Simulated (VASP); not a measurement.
Zr6SnO16 (a cell with a defect): single point with PBE

The system is Zr6SnO16 (a cell with a defect).

```
Zr Sn O
1.0
    -3.62081    3.62081    5.28417
     3.62081   -3.62081    5.28417
     3.62081    3.62081   -5.28417
Zr Sn O
6 1 16
Direct
  0.02930 0.98420 0.98814
  0.02411 0.47424 0.53331
  0.52058 0.99730 0.54814
  0.52271 0.54463 0.05824
  0.02902 0.00676 0.53704
  0.53342 0.99401 0.01826
  0.99071 0.48756 0.02337
  0.30707 0.12384 0.05945
  0.36027 0.66089 0.77953
  0.89603 0.14855 0.74792
  0.84989 0.71741 0.16871
  0.21045 0.33992 0.75159
  0.20992 0.01468 0.31632
  0.66726 0.37966 0.20436
  0.70062 0.94120 0.83538
  0.32329 0.95289 0.65762
  0.33996 0.62219 0.24112
  0.85757 0.14509 0.33552
  0.94779 0.61033 0.81533
  0.05628 0.35873 0.23269
  0.95887 0.77683 0.60085
  0.61183 0.33202 0.78689
  0.57555 0.89140 0.26560
```

```json
{
 "Program": "VASP 6.6.1",
 "Task": "single point",
 "Functional": "PBE",
 "Potentials or basis": "VASP PAW PBE potentials, release 64 (Zr_sv, Sn_d, O)",
 "Cutoff": "520 eV",
 "k mesh": "1 × 1 × 1",
 "Occupations": "fermi-dirac, width 0.01 eV",
 "Spin": "no spin polarisation",
 "Dipole correction": "no",
 "Charge": "-4",
 "Further INCAR settings": "ALGO = Normal; EDIFF = 1e-06; NBANDS = 108; NELECT = 186.0"
}
```

The largest force is 0.059 eV/Å.

Forces on the atoms (eV/Å):
```
Zr   0.003 -0.027 -0.020
Zr   0.005 -0.002  0.004
Zr  -0.028  0.001 -0.015
Zr   0.015 -0.020  0.030
Zr   0.005 -0.022  0.004
Zr  -0.024  0.016  0.017
Sn   0.007 -0.002  0.009
O    0.026 -0.011  0.020
O   -0.016  0.003 -0.006
O   -0.034 -0.003 -0.024
O    0.030 -0.033 -0.010
O   -0.005 -0.020 -0.015
O    0.026  0.042 -0.024
O   -0.026  0.048 -0.023
O    0.011 -0.014 -0.019
O   -0.008  0.019 -0.002
O   -0.003  0.033  0.028
O    0.000  0.011  0.003
O   -0.002 -0.030  0.047
O   -0.010  0.030 -0.031
O   -0.006 -0.007 -0.002
O    0.029 -0.007  0.010
O    0.004 -0.006  0.019
```

Levels at points of the mesh, in eV from the Fermi level:
| k point | band 89 | band 90 | band 91 | band 92 | band 93 | band 94 | band 95 | band 96 | band 97 | band 98 |
| --- | --- | --- | --- | --- | --- | --- | --- | --- | --- | --- |
| (0.00, 0.00, 0.00) | -0.82 | -0.71 | -0.55 | -0.46 | -0.34 | 3.13 | 3.55 | 4.11 | 4.24 | 4.33 |

It took 81 s on 1 thread of Intel Xeon 8481C, with other jobs on the host, peak memory 0.41 GiB.

Caveat: the k points lie up to 1.05 Å⁻¹ apart, too coarse for converged energies, forces and pressures; the cell carries a net charge on a neutralising background, which shifts energy and pressure; the cell is charged against a uniform background, so pressure and absolute levels hang on convention; spin-orbit coupling is left out, which moves the levels of the heavy elements.
